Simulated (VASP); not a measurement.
# Na (Im-3m) in VASP: single point with PBE

Aim: the single point of Na with PBE.

All numbers are computed with VASP 6.6.1; they aren't measurements. Logs are shortened: lines on timing, memory, paths and dates and some standing lists are left out, and cuts for length are marked.

## Step 1: The cell of the first run

Symmetry: Im-3m, No. 229, cubic system. Conventional cell: a = 4.197 Å, b = 4.197 Å, c = 4.197 Å, α = 90.00°, β = 90.00°, γ = 90.00°. Within 4.8 Å of Na (site symmetry m-3m) lie 14 Na at 3.63 to 4.20 Å.

## Step 2: Single point, PBE (36.97 Å³/atom)

The input, INCAR:

```
SYSTEM = Na
PREC = Accurate
ENCUT = 500
EDIFF = 1E-6
ISMEAR = 0
SIGMA = 0.05
LREAL = .False.
LASPH = .True.
NELM = 120
ALGO = Normal
ISIF = 2
LWAVE = .False.
LCHARG = .False.
GGA = PE
NBANDS = 10
GGA_COMPAT = .False.
```

The input, KPOINTS:

```
regular mesh
0
Gamma
  14 14 14
  0 0 0
```

The input, POSCAR:

```
Na
1.0
   -2.0986242397      2.0986242397      2.0986242397
    2.0986242397     -2.0986242397      2.0986242397
    2.0986242397      2.0986242397     -2.0986242397
Na
1
Direct
    0.0000000000      0.0000000000      0.0000000000
```

Potentials or basis: VASP PAW PBE potentials, release 64 (Na_pv).

Run with:

```bash
$ cat potpaw_PBE.64/Na_pv/POTCAR > POTCAR
$ mpirun -np 1 vasp_std > vasp.out
```

OUTCAR:

```text
SYSTEM = Na
   PREC = Accurate
   ENCUT = 500
   EDIFF = 1E-6
   ISMEAR = 0
   LREAL = .False.
   LASPH = .True.
   NELM = 120
   ISIF = 2
   GGA = PE

 ion  position               nearest neighbor table
   1  0.000  0.000  0.000-

  LATTYP: Found a body centered cubic cell.
 ALAT       =     4.1972484794

  Lattice vectors:

 A1 = (  -2.0986242397,   2.0986242397,   2.0986242397)
 A2 = (   2.0986242397,  -2.0986242397,   2.0986242397)
 A3 = (   2.0986242397,   2.0986242397,  -2.0986242397)

Analysis of symmetry for initial positions (statically):
=====================================================================
 Subroutine PRICEL returns:
 Original cell was already a primitive cell.

 Routine SETGRP: Setting up the symmetry group for a
 body centered cubic supercell.

 Subroutine GETGRP returns: Found 48 space group operations
 (whereof 48 operations were pure point group operations)
 out of a pool of 48 trial point group operations.

The static configuration has the point symmetry O_h .

Analysis of symmetry for dynamics (positions and initial velocities):
=====================================================================
 Subroutine PRICEL returns:
 Original cell was already a primitive cell.

 Routine SETGRP: Setting up the symmetry group for a
 body centered cubic supercell.

 Subroutine GETGRP returns: Found 48 space group operations
 (whereof 48 operations were pure point group operations)
 out of a pool of 48 trial point group operations.

The dynamic configuration has the point symmetry O_h .

 Subroutine INISYM returns: Found 48 space group operations
 (whereof 48 operations are pure point group operations),
 and found     1 'primitive' translations

----------------------------------------------------------------------------------------

                                     Primitive cell

  volume of cell :      36.9712

  direct lattice vectors                    reciprocal lattice vectors
    -2.098624240  2.098624240  2.098624240     0.000000000  0.238251322  0.238251322
     2.098624240 -2.098624240  2.098624240     0.238251322  0.000000000  0.238251322
     2.098624240  2.098624240 -2.098624240     0.238251322  0.238251322  0.000000000

  length of vectors
     3.634923809  3.634923809  3.634923809     0.336938251  0.336938251  0.336938251

  position of ions in fractional coordinates (direct lattice)
     0.000000000  0.000000000  0.000000000
[... 79 lines left out ...]
   NSW    =      0    number of steps for IOM
   IBRION =     -1    ionic relax: 0-MD 1-quasi-New 2-CG
   NFREE  =      0    steps in history (QN), initial steepest desc. (CG)
   ISIF   =      2    stress and relaxation
   ISYM   =      2    0-nonsym 1-usesym 2-fastsym
   POTIM  = 0.5000    time-step for ionic-motion
   TEBEG  =    0.0;   TEEND  =   0.0 temperature during run
   PSTRESS=    0.0 pullay stress
   NELECT =       7.0000    total number of electrons
   NUPDOWN=      -1.0000    fix difference up-down
   EMIN   =  10.00;   EMAX   =-10.00  energy-range for DOS
   EFERMI =   0.00;   METHOD = LEGACY
   ISMEAR =     0;   SIGMA  =   0.05  broadening in eV -4-tet -1-fermi 0-gaus
   EFERMI_NEDOS =   21; number of points for ismear=-14 and -15
   IALGO  =     38    algorithm
   IMIX   =      4    mixing-type and parameters
     AMIX     =   0.40;   BMIX     =  1.00
     AMIX_MAG =   1.60;   BMIX_MAG =  1.00
  volume/ion in A,a.u.               =      36.97       249.49
  Fermi-wavevector in a.u.,A,eV,Ry     =   0.940054  1.776445 12.023491  0.883702
  Thomas-Fermi vector in A             =   2.067428
   LORBIT       =      0    0 simple, 1 ext, 2 COOP (PROOUT), +10 PAW based schemes
   GGA     = PE    functional components
   LHFCALC =     F    Hartree Fock is set to
   AEXX    =    0.0000 exact exchange contribution
   IVDW    =     0    specifies the selected vdW correction
   LEPSILON=     F    determine dielectric tensor
   LRPA    =     F    only Hartree local field effects (RPA)
 non-spin polarized calculation
 Gauss-broadening in eV      SIGMA  =   0.05
  energy-cutoff  :      500.00
  volume of cell :       36.97
 maximum number of plane-waves:       962
   NGX = 13   NGY = 13   NGZ = 13

 number of electron       7.0000005 magnetization

 Free energy of the ion-electron system (eV)
  ---------------------------------------------------
  ext. energy  EPLUGINS =         0.00000000
  ---------------------------------------------------
  free energy    TOTEN  =        -1.31078699 eV

  energy without entropy =       -1.30963801  energy(sigma->0) =       -1.31021250

 E-fermi :   0.3015     XC(G=0):  -6.5094

 val. band max:        0.2854568681   @ k =  -0.3571   0.4286   0.1429
 cond. band min:       0.3664418570   @ k =   0.3571   0.0714   0.0714
 fundamental gap:      0.0809849889
 Fermi energy:         0.3015296230

 k-point     1 :       0.0000    0.0000    0.0000
  band No.  band energies     occupation
      1     -24.5628      2.00000
      2     -24.5628      2.00000
      3     -24.5628      2.00000
      4      -2.9472      2.00000
      5      12.0863      0.00000
      6      12.0863      0.00000
      7      12.0863      0.00000
      8      13.0887      0.00000
      9      13.0887      0.00000
     10      13.6464      0.00000
[... 287 lines left out ...]
 k-point    24 :       0.3571    0.2857    0.0000
  band No.  band energies     occupation
      1     -24.5901      2.00000
      2     -24.5846      2.00000
      3     -24.5671      2.00000
      4       2.0526      0.00000
      5       2.4647      0.00000
      6       3.7377      0.00000
      7       8.3526      0.00000
      8      12.6020      0.00000
      9      13.5001      0.00000
     10      14.5891      0.00000

 [... further k-points ...]

------------------------ aborting loop because EDIFF is reached ----------------------------------------

  FORCE on cell =-STRESS in cart. coord.  units (eV):
  Direction    XX          YY          ZZ          XY          YZ          ZX
  --------------------------------------------------------------------------------------
  -------------------------------------------------------------------------------------
  Total       -0.0102953     -0.0102953     -0.0102953     -0.0000000      0.0000000     -0.0000000
  in kB       -0.4461560     -0.4461560     -0.4461560     -0.0000000      0.0000000     -0.0000000
  external PRESSURE =      -0.4461560 kB  Pullay stress =       0.0000000 kB

 VOLUME and BASIS-vectors are now :
 -----------------------------------------------------------------------------
  energy-cutoff  :      500.00
  volume of cell :       36.97
      direct lattice vectors                 reciprocal lattice vectors
    -2.098624240  2.098624240  2.098624240     0.000000000  0.238251322  0.238251322
     2.098624240 -2.098624240  2.098624240     0.238251322  0.000000000  0.238251322
     2.098624240  2.098624240 -2.098624240     0.238251322  0.238251322  0.000000000

 POSITION                                       TOTAL-FORCE (eV/Angst)
 -----------------------------------------------------------------------------------
      0.00000      0.00000      0.00000         0.000000      0.000000      0.000000
 -----------------------------------------------------------------------------------
    total drift:                                0.000000     -0.000000      0.000000

  FREE ENERGIE OF THE ION-ELECTRON SYSTEM (eV)
  ---------------------------------------------------
  free  energy   TOTEN  =        -1.3107869874 eV

  energy  without entropy=       -1.3096380050  energy(sigma->0) =       -1.31021250
```

Wall time 24 s (1 thread of AMD EPYC (Zen 3), shared host); peak memory 0.13 GiB.

What came out:

- Free energy: -1.3108 eV
- Pressure: 0.0 GPa
- Band gap on the k mesh: zero (an odd number of electrons rules out a gap without spin polarisation)

Levels at points of the mesh, in eV from the Fermi level:
```
           k point  band 1  band 2  band 3  band 4  band 5  band 6  band 7  band 8
(0.00, 0.00, 0.00)  -24.86  -24.86  -24.86   -3.25   11.78   11.78   11.78   12.79
(0.50, 0.00, 0.00)  -24.90  -24.88  -24.86    0.79    1.26    8.25    9.21    9.31
(0.50, 0.50, 0.50)  -24.89  -24.89  -24.89    4.56    4.56    4.94    4.94    4.94
```

The gap in the log of VASP goes by the Fermi energy; the results here count the filled bands.